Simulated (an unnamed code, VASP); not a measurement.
## One calculation of TiCo, two programs

```xyz
2
Lattice="2.9388 0.0000 0.0000 0.0000 2.9388 0.0000 0.0000 0.0000 2.9388" Properties=species:S:1:pos:R:3 pbc="T T T"
Ti    0.0000    0.0000    0.0000
Co    1.4694    1.4694    1.4694
```

Alike in both runs: functional PBEsol; k mesh 14 × 14 × 14; occupations fermi-dirac, width 0.05 eV; collinear spin.

The unnamed code relaxed the structure, and its values are those at the end. VASP's run is a single point on that final structure, the one shown.

|  | VASP | unnamed code |
| --- | --- | --- |
| version | VASP 6.6.1 | unnamed code |
| potentials or method | VASP PAW PBE potentials, release 64 (Ti_sv, Co) | PAW with the unnamed code's default frozen-core files, scalar-relativistic |
| plane-wave cutoff (eV) | 600 | 420 |
| valence electrons in the cell | 21 | 29 |

|  | VASP | unnamed code | unnamed code less VASP |
| --- | --- | --- | --- |
| pressure (GPa) | -0.8 | 0.0 | +0.80 |
| net moment per atom (μB) | 0.29 | 0.32 | +0.031 |
| size of the moment on the site where the two differ most (μB) | 0.61 | 0.68 | +0.071 |

VASP's potentials were made for PBE, not for PBEsol. Site moments also hang on the region over which each program counts them. The functional is the same, so the differences come from potentials, cutoffs and numerics. VASP's potentials hold 21 valence electrons a cell and the unnamed code's 29, so a difference there can come from the potentials and not from the codes.

How long it took:

|  | unnamed code | VASP |
| --- | --- | --- |
| wall time | 55 s | not given |
| run on | 1 thread | 1 core |
| processor | Arm Neoverse V1 | virtual AMD Turin |
| launch command | `dft run input.yaml --threads 1 --pin off --max-ram 3072MiB --backend cpu --events-out ev --progress --plain --runs-dir out` | `mpirun -np 1 vasp_std > vasp.out` |

Each time is that of a single run on a host shared with other jobs, which can slow it. The unnamed code's time covers its whole relaxation, of 5 steps. The unnamed code was a development build. These times show the scale of the cost.
